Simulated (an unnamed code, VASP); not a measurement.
Al11H3CO16 in VASP and in the unnamed code

```xyz
93
Lattice="9.5180 0.0000 0.0000 -4.7590 8.2428 0.0000 0.0000 0.0000 23.6715" Properties=species:S:1:pos:R:3 pbc="T T T"
Al    0.0000    0.0000    4.6652
Al    2.3469    1.3637    9.0114
Al    2.3306    1.3729    6.3478
Al   -0.1027    2.6340   10.6180
Al   -0.0056    0.0228    8.7606
Al    2.3795    1.3738    2.5000
Al    0.0000    2.7476    4.1760
Al   -0.0435    2.7490    6.8606
Al   -2.3795    4.1214    4.6652
Al    0.0499    5.4608    9.0571
Al   -0.0070    5.4992    6.3827
Al   -2.3423    6.8723   10.0474
Al   -2.3433    4.1386    8.7950
Al    0.0000    5.4952    2.5000
Al   -2.3795    6.8690    4.1760
Al   -2.3532    6.8756    6.8500
Al    4.7590    0.0000    4.6652
Al    7.1927    1.3391    9.0243
Al    7.1470    1.3281    6.3763
Al    4.8558    2.6916    9.3462
Al    4.8324   -0.0520    8.7922
Al    7.1385    1.3738    2.5000
Al    4.7590    2.7476    4.1760
Al    4.7700    2.7479    6.7279
Al    2.3795    4.1214    4.6652
Al    4.7583    5.5360    9.0462
Al    4.7913    5.5316    6.3851
Al    2.3538    7.0092   10.6176
Al    2.3528    4.1057    8.4629
Al    4.7590    5.4952    2.5000
Al    2.3795    6.8690    4.1760
Al    2.3920    6.8753    6.8612
Al    2.5193    4.0809   11.0490
O     1.4574    0.0000    3.3380
O    -0.7287    1.2621    3.3380
O     1.6508    2.8593    3.3380
O     3.9372    1.4841    7.8470
O     1.6492    2.6416    7.6577
O     1.6666    0.1140    7.7074
O     3.2710    0.0870    9.8997
O    -1.6346    2.7893    9.8115
O     0.7893    1.3279    9.8353
O    -1.4941    2.7590    5.5548
O     0.7037    1.4817    5.5136
O     0.7289    4.0074    5.5279
O    -0.9221    4.1214    3.3380
O    -3.1082    5.3836    3.3380
O    -0.7287    6.9807    3.3380
O     1.4776    5.4726    7.6957
O    -0.7279    6.7847    7.7404
O    -0.7055    4.2329    7.7500
O     0.9587    4.0953   10.0348
O    -4.0343    6.9253    9.9144
O    -1.5252    5.3852    9.9475
O    -3.8247    6.8927    5.5275
O    -1.6528    5.6058    5.5295
O    -1.6245    8.1564    5.5518
O     6.2164    0.0000    3.3380
O     4.0303    1.2621    3.3380
O     6.4098    2.8593    3.3380
O     8.5909    1.3541    7.6692
O     6.2956    2.6932    7.7936
O     6.4006    0.1032    7.6721
O     8.0401    0.0222    9.8525
O     3.1286    2.8561    9.8494
O     5.6086    1.2377    9.8850
O     3.2950    2.7397    5.5263
O     5.4918    1.4844    5.5217
O     5.4895    4.0249    5.5253
O     3.8369    4.1214    3.3380
O     1.6508    5.3836    3.3380
O     4.0303    6.9807    3.3380
O     6.2597    5.5123    7.7277
O     4.0355    6.7406    7.7325
O     4.0312    4.1751    7.7350
O     5.6019    4.1781    9.8546
O     0.7724    6.8666    9.8600
O     3.1303    5.4135    9.9782
O     0.9187    6.8708    5.5279
O     3.1186    5.5810    5.5502
O     3.1233    8.1101    5.5145
C     2.2938    7.0202   12.5783
C     2.9948    3.7626   12.8978
C    -0.1677    2.5884   12.5786
H     1.9829    8.0449   12.8409
H     1.5565    6.3438   13.0320
H     3.2641    6.8395   13.0600
H     3.1391    2.6847   13.0540
H     3.9533    4.2640   13.0955
H     2.2609    4.1246   13.6248
H     0.7170    2.1689   13.0727
H    -1.0182    1.9345   12.8290
H    -0.3742    3.5715   13.0251
```

Alike in both runs: task single point; functional RPBE; k mesh 1 × 1 × 1; occupations gaussian, width 0.03 eV; no spin polarisation.

|  | VASP | unnamed code |
| --- | --- | --- |
| version | VASP 6.6.1 | unnamed code |
| potentials or method | VASP PAW PBE potentials, release 64 (Al, O, C, H) | scalar-relativistic, plane waves, PAW |
| plane-wave cutoff (eV) | 520 | 420 |
| valence electrons in the cell | 408 | 408 |

The unnamed code gave:

- rms of the force components (eV/Å): 0.937

Q: Estimate VASP's values.

A: rms of the force components (eV/Å): 0.938.

VASP's potentials were made for PBE, not for RPBE.

The k mesh is coarse, so the values compare programs but aren't converged.

Time and hardware:

- unnamed code: 1.8 s of wall time on 1 NVIDIA H100 GPU, with 4 threads of an AMD EPYC 7R13 (Zen 3).

Each run was timed once on a host shared with other jobs, which can slow it. A time includes anything else that the run computed. The unnamed code was a development build. These times show the scale of the cost.
